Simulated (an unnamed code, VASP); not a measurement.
# NbH2: VASP beside the unnamed code

```
Nb H
1.0
     2.30750    2.30750    0.00000
    -2.30750    2.30750    0.00000
     0.00000    0.00000    4.61501
Nb H
2 4
Cartesian
  0.0000 0.0000 0.0000
  0.0000 2.3075 2.3075
  -1.1538 1.1538 3.4613
  1.1538 1.1538 3.4613
  1.1538 1.1538 1.1538
  -1.1538 1.1538 1.1538
```

Change from the starting cell: equal strain along all axes, cell held, atoms relaxed: +1.5 %.

Alike in both runs: task single point; functional r2SCAN; k mesh 12 × 12 × 8; occupations gaussian, width 0.1 eV; no spin polarisation.

|  | VASP | unnamed code |
| --- | --- | --- |
| version | VASP 6.6.1 | unnamed code |
| potentials or method | VASP PAW PBE potentials, release 64 (Nb_sv, H) | scalar-relativistic, plane waves, PAW |
| plane-wave cutoff (eV) | 520 | 500 |
| valence electrons in the cell | 30 | 30 |

The unnamed code gave:

```
gap on the k mesh at the Fermi level (eV) : none
pressure (GPa)                            : -7.6
```

Task: Which values does VASP return?

Result: gap on the k mesh at the Fermi level (eV): none; pressure (GPa): -7.9.

VASP's potentials were made for PBE, not for r2SCAN. A gap of «none» marks a metal or a gap that the smearing closes.

How long it took:

|  | VASP | unnamed code |
| --- | --- | --- |
| wall time | not given | 19 s |
| run on | 1 core | 1 thread |
| processor | Intel Xeon 6975P-C (Granite Rapids) | Arm Neoverse V1 |
| launch command | `mpirun -np 1 vasp_std > vasp.out` | `dft run input.yaml --threads 1 --pin off --max-ram 2560MiB --backend cpu --events-out ev --progress --plain --runs-dir out` |

Each time is that of a single run on a shared host, so it is rough. A time includes anything else that the run computed. The unnamed code was a development build.
